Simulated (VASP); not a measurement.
Here is a VASP 6.6.1 calculation.

Contents of INCAR:

```
SYSTEM = Hf7SnO15
PREC     = Accurate       ! precision mode
ENCUT    = 520            ! plane-wave cutoff, eV
EDIFF    = 1E-6           ! SCF threshold, eV
ISMEAR   = -1             ! smearing method
SIGMA    = 0.01           ! smearing width, eV
LREAL    = .False.        ! projectors in reciprocal space
LASPH    = .True.         ! aspherical terms in the spheres
NELM     = 120            ! most SCF steps
ALGO     = Normal         ! electronic algorithm
ISIF     = 2              ! what is computed and relaxed
LWAVE    = .False.        ! write WAVECAR
LCHARG   = .True.         ! write CHGCAR
GGA      = PE             ! functional
LELF     = .True.         ! ELF
LVHAR    = .True.       
NELECT   = 172.0        
NBANDS   = 104            ! bands
GGA_COMPAT= .False.
```

The input KPOINTS:

```
regular mesh
0
Gamma
  1 1 1
  0 0 0
```

The input POSCAR:

```
Hf7SnO15
1.0
    0.0000000000      5.0697034800      5.1017273300
    5.2943205200      0.0000000000      5.1017273300
    5.2943205200      5.0697034800      0.0000000000
Hf Sn O
7 1 15
Direct
    0.2418473669      0.0134900738      0.0241240070
    0.2568128028      0.4812975971      0.9979653169
    0.7870093463      0.9802050532      0.5004620070
    0.2106918543      0.0353109049      0.4975801411
    0.7119269606      0.5203764522      0.0000973253
    0.2557057068      0.4937702555      0.4713494385
    0.7523688901      0.9899658967      1.0047920632
    0.7375574919      0.4785276885      0.5443212266
    0.0172552931      0.3546732474      0.0419085221
    0.6253569251      0.7558862391      0.3115264683
    0.3987390472      0.4627868078      0.6765650651
    0.9101323060      0.9840349779      0.1694276764
    0.1010039813      0.3854320509      0.3589951112
    0.6159340713      0.8732901676      0.8665729490
    0.3391957769      0.6525001082      0.1161991016
    0.8546285406      0.1435077122      0.6095951619
    0.1341987020      0.8499801212      0.4165731550
    0.6343784499      0.3541379239      0.9054832069
    0.3791700889      0.1142153543      0.1377999884
    0.8667850509      0.6154515546      0.6317881950
    0.2437198566      0.1296154623      0.7016725157
    0.0641142910      0.7945893827      0.8534863179
    0.5814953712      0.2949536647      0.3449020046
```

Potentials or basis: VASP PAW PBE potentials, release 64 (Hf_pv, Sn_d, O).

Command:

```console
$ cat potpaw_PBE.64/Hf_pv/POTCAR potpaw_PBE.64/Sn_d/POTCAR potpaw_PBE.64/O/POTCAR > POTCAR
$ mpirun -np 1 vasp_gam > vasp.out
```

Q: Predict the largest force.

A: 0.194 eV/Å.

Forces on the atoms (eV/Å):
```
Hf   0.007 -0.001 -0.024
Hf  -0.043 -0.017 -0.020
Hf  -0.028  0.069  0.138
Hf   0.087 -0.161 -0.020
Hf  -0.025 -0.068 -0.042
Hf  -0.059 -0.012  0.072
Hf  -0.007  0.044 -0.018
Sn  -0.045  0.020 -0.021
O   -0.019 -0.024  0.012
O   -0.022 -0.129  0.144
O    0.069 -0.117 -0.136
O    0.006 -0.024 -0.016
O   -0.122  0.101  0.067
O   -0.015  0.025 -0.020
O    0.004  0.054 -0.009
O   -0.155  0.082 -0.078
O    0.057 -0.037  0.015
O    0.128  0.073 -0.052
O    0.019 -0.037 -0.010
O    0.112  0.064  0.116
O   -0.021  0.006 -0.050
O    0.033  0.074 -0.042
O    0.038  0.017 -0.004
```

Caveat: the k points lie up to 1.06 Å⁻¹ apart, too coarse for converged energies, forces and pressures; the cell carries a net charge on a neutralising background, which shifts energy and pressure.

Cost: the PBE single point behind this (23 atoms in its input) took 94 s of wall time on one MPI rank of Intel Xeon (Emerald Rapids). The host was shared with other jobs, which can slow a run.
